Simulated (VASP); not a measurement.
SiS5, 6 atoms in the cell. The structure is cubic, space group F-43m (No. 216). Conventional cell: a = 8.774 Å, b = 8.774 Å, c = 8.774 Å, α = 90.00°, β = 90.00°, γ = 90.00°. Within 2.8 Å of Si (site symmetry -43m) lie 4 S at 2.12 Å. S (site symmetry 3m) has 1 Si at 2.12 Å and 3 S at 2.75 Å within 2.8 Å. Within 4.7 Å of S (site symmetry -43m) lie 12 S at 3.61 Å and 6 Si at 4.39 Å. The cell was generated, and may not be a known phase.

| Property | Result |
| --- | --- |
| Program | VASP 6.6.1 |
| Task | single point |
| Functional | PBE |
| Potentials or basis | VASP PAW PBE potentials, release 64 (Si, S) |
| Cutoff | 520 eV |
| k mesh | 4 × 4 × 4 |
| Occupations | gaussian, width 0.1 eV |
| Spin | no spin polarisation |
| Dipole correction | no |
| Further INCAR settings | ALGO = Normal; EDIFF = 1e-07; NBANDS = 26 |

Potentials or basis: VASP PAW PBE potentials, release 64 (Si, S).

Run with:

```sh
$ cat potpaw_PBE.64/Si/POTCAR potpaw_PBE.64/S/POTCAR > POTCAR
$ mpirun -np 1 vasp_std > vasp.out
```

Hardware: 1 thread of Intel Xeon 8481C, on a shared host.

Question: Estimate the wall time of this run.

Answer: It took 54 s on 1 thread of Intel Xeon 8481C (shared host), peak memory 0.31 GiB. Counts: scf iterations 17, k points 8.
